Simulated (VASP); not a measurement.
ZrB2:

```
Zr B
1.0
     3.21546    0.00000    0.00000
    -1.60773    2.78467    0.00000
     0.00000    0.00000    3.48157
Zr B
1 2
Direct
  0.00000 0.00000 0.00000
  0.33333 0.66667 0.50000
  0.66667 0.33333 0.50000
```

| Item | Value |
| --- | --- |
| Program | VASP 6.6.1 |
| Task | relaxation of cell and atoms |
| Functional | PBEsol |
| Potentials or basis | VASP PAW PBE potentials, release 64 (Zr_sv, B) |
| Cutoff | 500 eV |
| k mesh | 12 × 12 × 10 |
| Occupations | gaussian, width 0.05 eV |
| Spin | no spin polarisation |

At the start: pressure -7.3 GPa; volume 10.39 Å³/atom.

How do energy, volume and symmetry change on relaxing?

Over 5 steps the energy falls by 12.4 meV/atom and the volume is 10.09 Å³/atom (-2.9 %); space group P6/mmm (No. 191, to 0.1 Å) before and after.

Step by step:
```tsv
step	energy change (eV)	largest force (eV/Å)	pressure (GPa)	volume (Å³)
1	0.0000	0.0000	-7.26	31.17
2	0.0016	0.0000	10.78	29.09
3	-0.0336	0.0000	1.07	30.12
4	-0.0371	0.0000	-0.11	30.28
5	-0.0371	0.0000	-0.07	30.28
```

Final structure:
```
Zr B
1.0
     3.15623    0.00000    0.00000
    -1.57811    2.73337    0.00000
     0.00000    0.00000    3.50944
Zr B
1 2
Direct
  0.00000 0.00000 0.00000
  0.33333 0.66667 0.50000
  0.66667 0.33333 0.50000
```

Caveat: the PAW data sets were made with another functional, which shifts forces and pressure a little.

Cost: the PBEsol cell relaxation behind this (3 atoms in its input) took 86 s on one MPI rank of Intel Xeon (Emerald Rapids). Launch command: `mpirun -np 1 vasp_std > vasp.out`. The host was shared, so the time is rough.
